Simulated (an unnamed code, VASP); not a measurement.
# Two plane-wave programs on Ir12CO

```
Ir O C
1.0
     5.43090    0.00000    0.00000
    -2.71545    4.70330    0.00000
     0.00000    0.00000   23.39035
Ir O C
12 1 1
Direct
  0.33333 0.16667 0.17101
  0.33333 0.66667 0.17101
  0.83333 0.16667 0.17101
  0.83333 0.66667 0.17101
  0.16667 0.33333 0.26380
  0.16667 0.83333 0.26380
  0.66667 0.33333 0.26380
  0.66667 0.83333 0.26380
  0.00000 0.00000 0.35657
  0.00000 0.50000 0.35657
  0.50000 0.00000 0.35657
  0.50000 0.50000 0.35657
  0.33333 0.16667 0.48483
  0.33333 0.16667 0.53400
```

Alike in both runs: task single point; functional PBE; dispersion D3(BJ); k mesh 6 × 6 × 1; occupations gaussian, width 0.1 eV; no spin polarisation.

|  | VASP | unnamed code |
| --- | --- | --- |
| version | VASP 6.6.1 | unnamed code |
| potentials or method | VASP PAW PBE potentials, release 64 (Ir, O, C) | scalar-relativistic, plane waves, PAW |
| plane-wave cutoff (eV) | 520 | 420 |
| valence electrons in the cell | 118 | 214 |

VASP gave:

* gap on the k mesh at the Fermi level (eV): none
* rms of the force components (eV/Å): 0.168

**Question.** What did the unnamed code give for the same quantities?

**Answer.** gap on the k mesh at the Fermi level (eV): none; rms of the force components (eV/Å): 0.344.

Atom by atom the forces differ by 0.179 eV/Å (rms over components). A gap of «none» marks a metal or a gap that the smearing closes. One of these differences is far larger than is usual between the two programs; its cause wasn't traced. VASP's potentials hold 118 valence electrons a cell and the unnamed code's 214, so a difference there can come from the potentials and not from the codes.

Spin-orbit coupling is off throughout. Noted on VASP's run: the standard files for N, O and F lose accuracy on very short bonds.

How long it took:

- unnamed code: 12 s of wall time on 4 threads of an Arm Neoverse V2, started by `dft run input.yaml --threads 4 --pin off --max-ram 12288MiB --backend cpu --events-out ev --progress --plain --runs-dir out`.

Each run was timed once on a shared host, so it is rough. A time includes anything else that the run computed. The unnamed code was a development build. These times show the scale of the cost.
